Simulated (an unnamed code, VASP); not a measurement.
# Si2Mo: VASP beside the unnamed code

```xyz
15
Lattice="4.5114 0.0000 0.0000 -2.2557 3.9107 0.0000 0.0000 0.0000 24.0229" Properties=species:S:1:pos:R:3 pbc="T T T"
Si    0.0000    1.2751    7.5078
Si    2.2557    2.6356    7.5078
Si    2.2557    1.2863    9.7398
Si    0.0000    2.6243    9.7398
Si    0.0000    1.3004   12.0114
Si    2.2557    2.6103   12.0114
Si    2.2557    1.2863   14.2831
Si    0.0000    2.6243   14.2831
Si    0.0000    1.2751   16.5151
Si    2.2557    2.6356   16.5151
Mo    2.2557    0.0000    7.5929
Mo    0.0000    0.0000    9.7777
Mo    2.2557    0.0000   12.0114
Mo    0.0000    0.0000   14.2452
Mo    2.2557    0.0000   16.4299
```

Alike in both runs: functional PBEsol; k mesh 9 × 9 × 1; occupations gaussian, width 0.1 eV; no spin polarisation.

The unnamed code relaxed the structure, and its values are those at the end. VASP's run is a single point on that final structure, the one shown.

|  | VASP | unnamed code |
| --- | --- | --- |
| version | VASP 6.6.1 | unnamed code |
| potentials or method | VASP PAW PBE potentials, release 64 (Si, Mo_sv) | scalar-relativistic, plane waves, PAW |
| plane-wave cutoff (eV) | 520 | 420 |
| valence electrons in the cell | 110 | 110 |

|  | VASP | unnamed code | unnamed code less VASP |
| --- | --- | --- | --- |
| gap on the k mesh at the Fermi level (eV) | none | none | - |
| rms of the force components (eV/Å) | 0.010 | 0.002 | -0.0077 |

VASP's potentials were made for PBE, not for PBEsol. A gap of «none» marks a metal or a gap that the smearing closes.
